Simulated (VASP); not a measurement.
Runs of VASP 6.6.1 on TlBr. The structure is that of space group Pm-3m (No. 221), or close to it. The cells are those of the table. 

| task | level | potentials or basis | cell | gap on the mesh (eV) | pressure (GPa) |
| --- | --- | --- | --- | --- | --- |
| relaxation of cell and atoms | PBE | VASP PAW PBE potentials, release 64 (Tl_d, Br) | relaxed to 10 GPa from a = 3.980 Å, 2 atoms | 1.73 | 10.0 |
| single point | PBE | VASP PAW PBE potentials, release 64 (Tl_d, Br) | a = 3.942 Å, 2 atoms | 2.26 | 2.0 |
| single point | LDA | VASP PAW LDA potentials, release 64 (Tl_d, Br) | a = 3.899 Å, 2 atoms | 2.04 | (b) |
| single point | PBE | VASP PAW PBE potentials, release 64 (Tl_d, Br) | a = 3.568 Å, 2 atoms | 1.12 | 20.0 |
| single point | LDA | VASP PAW LDA potentials, release 64 (Tl_d, Br) | a = 4.058 Å, 2 atoms | 2.19 | -3.6 |
| single point | PBE | VASP PAW PBE potentials, release 64 (Tl_d, Br) | a = 4.058 Å, 2 atoms | (a) | -0.1 |
| relaxation of cell and atoms | PBE | VASP PAW PBE potentials, release 64 (Tl_d, Br) | relaxed to 2 GPa from a = 3.980 Å, 2 atoms | 2.26 | 2.0 |
| relaxation of cell and atoms | PBE | VASP PAW PBE potentials, release 64 (Tl_d, Br) | relaxed to 20 GPa from a = 3.980 Å, 2 atoms | 1.12 | 20.0 |

Alike in all rows: no spin polarisation; k mesh 7 × 7 × 7; cutoff (eV) 500; smearing fermi-dirac 0.05 eV.

Q: Fill in the values left out.

A: (a) 2.38; (b) -1.3.

Caveats: spin-orbit coupling is left out, which moves the levels of the heavy elements; an odd mesh through Γ misses points on the zone boundary, where band edges can lie; the cell is relaxed towards a set pressure, so the run minimises the enthalpy, not the energy (at least some runs); the cell stands under pressure (at least some runs); the cell stands under tension (at least some runs).

A k mesh can miss the band edges, and the runs leave out spin-orbit coupling on Br, Tl.

Wall-clock times with 2 atoms in the input: LDA single point (2 runs), 11 to 16 s each; PBE single point (3 runs), 18 to 41 s each; PBE cell relaxation (3 runs), 83 s to 3.3 min each. They ran on one MPI rank of Intel Xeon 8259CL. Launch command: `mpirun -np 1 vasp_std > vasp.out`. This isn't a like-for-like benchmark. The hosts were shared, so the times are rough.
